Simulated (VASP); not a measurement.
**GaN: single point with PBE**

GaN:

```
Ga N
1.0
     0.00000    2.27408    2.27408
     2.27408    0.00000    2.27408
     2.27408    2.27408    0.00000
Ga N
1 1
Cartesian
  0.0000 0.0000 0.0000
  1.1370 1.1370 1.1370
```

```json
{
  "Program": "VASP 6.6.1",
  "Task": "single point",
  "Functional": "PBE",
  "Potentials or basis": "VASP PAW PBE potentials, release 64 (Ga_d, N)",
  "Cutoff": "600 eV",
  "k mesh": "8 × 8 × 8",
  "Occupations": "fermi-dirac, width 0.02 eV",
  "Spin": "no spin polarisation"
}
```

```json
{
  "Pressure": "0.0 GPa",
  "Band gap on the k mesh": "1.55 eV"
}
```

Levels at points of the mesh, in eV from the valence-band top:
```csv
k point,band 5,band 6,band 7,band 8,band 9,band 10,band 11,band 12,band 13,band 14
"(0.00, 0.00, 0.00)",-13.13,-13.13,0.00,0.00,0.00,1.55,10.13,10.13,10.13,17.24
"(0.50, 0.00, 0.00)",-13.09,-11.88,-6.86,-0.93,-0.93,4.45,8.59,10.22,10.22,15.41
"(0.50, 0.50, 0.00)",-13.06,-11.45,-6.01,-2.61,-2.61,3.34,6.50,11.52,13.67,13.67
```

It took 15 s on 1 thread of Intel Xeon 8481C, with other jobs on the host, peak memory 0.16 GiB.
